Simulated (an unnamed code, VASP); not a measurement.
**Two plane-wave programs on Ta**

```
CELL_PARAMETERS angstrom
2.94225 0.00000 0.00000
-1.47112 2.54806 0.00000
0.00000 0.00000 4.80467
ATOMIC_POSITIONS crystal
Ta 0.00000 0.00000 0.00000
Ta 0.33333 0.66667 0.50000
```

Alike in both runs: task single point; functional PBE; k mesh 6 × 6 × 4; occupations gaussian, width 0.1 eV; no spin polarisation.

|  | VASP | unnamed code |
| --- | --- | --- |
| version | VASP 6.6.1 | unnamed code |
| potentials or method | VASP PAW PBE potentials, release 64 (Ta_pv) | scalar-relativistic, plane waves, PAW |
| plane-wave cutoff (eV) | 500 | 420 |
| valence electrons in the cell | 22 | 26 |

```csv
,VASP,unnamed code,unnamed code less VASP
gap on the k mesh at the Fermi level (eV),none,none,-
pressure (GPa),7.9,7.8,-0.08
"traceless stress, the component that is largest in VASP (GPa)",7.91,7.89,-0.022
```

A gap of «none» marks a metal or a gap that the smearing closes. VASP's potentials hold 22 valence electrons a cell and the unnamed code's 26, so a difference there can come from the potentials and not from the codes.

The k mesh is coarse, so the values compare programs but aren't converged. Neither program's run includes spin-orbit coupling.

How long it took:

- unnamed code: 5.5 s of wall time on 1 thread of an Intel Xeon at 2.5 GHz (Skylake/Cascade Lake), started by `dft run input.yaml --threads 1 --pin off --max-ram 2560MiB --backend cpu --events-out ev --progress --plain --runs-dir out`.

Each time is that of a single run on a shared host, so it is rough. A time includes anything else that the run computed. The unnamed code was a development build.
